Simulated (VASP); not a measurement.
A run of VASP 6.6.1 is set up as follows.

Contents of POSCAR:

```
RuBrF
1.0
    3.4431593361      0.0000000000      0.0000000000
   -1.7215796680      2.9818634544      0.0000000000
    0.0000000000      0.0000000000     29.7193855216
Ru F Br
1 1 1
Direct
    0.3333333333      0.6666666667      0.3017798027
    0.6666666667      0.3333333333      0.3480757175
    0.6666666667      0.3333333333      0.2586424021
```

INCAR.step1

```
SYSTEM = RuBrF
PREC = Accurate
ENCUT = 520
ISMEAR = 0
SIGMA = 0.01
LREAL = .False.
LASPH = .True.
NELM = 60
LDIPOL = .True.
IDIPOL = 3
DIPOL = 0.5 0.5 0.303
NBANDS = 21
GGA = PE
ALGO = Normal
EDIFF = 1E-4
LWAVE = .True.
LCHARG = .False.
```

Contents of INCAR.step2:

```
SYSTEM = RuBrF
PREC = Accurate
ENCUT = 520
EDIFF = 1E-6
ISMEAR = 0
SIGMA = 0.01
LREAL = .False.
LASPH = .True.
NELM = 60
ALGO = Normal
ISIF = 2
LWAVE = .False.
LCHARG = .True.
LDIPOL = .True.
IDIPOL = 3
DIPOL = 0.5 0.5 0.303
METAGGA = R2SCAN
LMIXTAU = .True.
LELF = .True.
LVHAR = .True.
LVACPOTAV = .True.
NBANDS = 21
ISTART = 1
```

KPOINTS

```
Automatic mesh
0
Gamma
  12 12 1
  0 0 0
```

Potentials or basis: VASP PAW PBE potentials, release 64 (Ru_pv, F, Br).

Run with:

```sh
$ cat potpaw_PBE.64/Ru_pv/POTCAR potpaw_PBE.64/F/POTCAR potpaw_PBE.64/Br/POTCAR > POTCAR
$ cp INCAR.step1 INCAR
$ mpirun -np 1 vasp_std > vasp.out
$ cp INCAR.step2 INCAR
$ mpirun -np 1 vasp_std > vasp.out
```

(1) What does it give for the largest force?

(2) Predict the band gap on the k mesh.

## Answers

(1) 0.038 eV/Å.

(2) 0.89 eV (least direct gap 1.03 eV).

Caveat: the PAW data sets were made with another functional, which shifts forces and pressure a little.

Timing: the r2SCAN single point behind this (3 atoms in its input) took 9.1 min of wall time on one MPI rank of Intel Xeon 6975P-C (Granite Rapids). The host was shared with other jobs, which can slow a run.
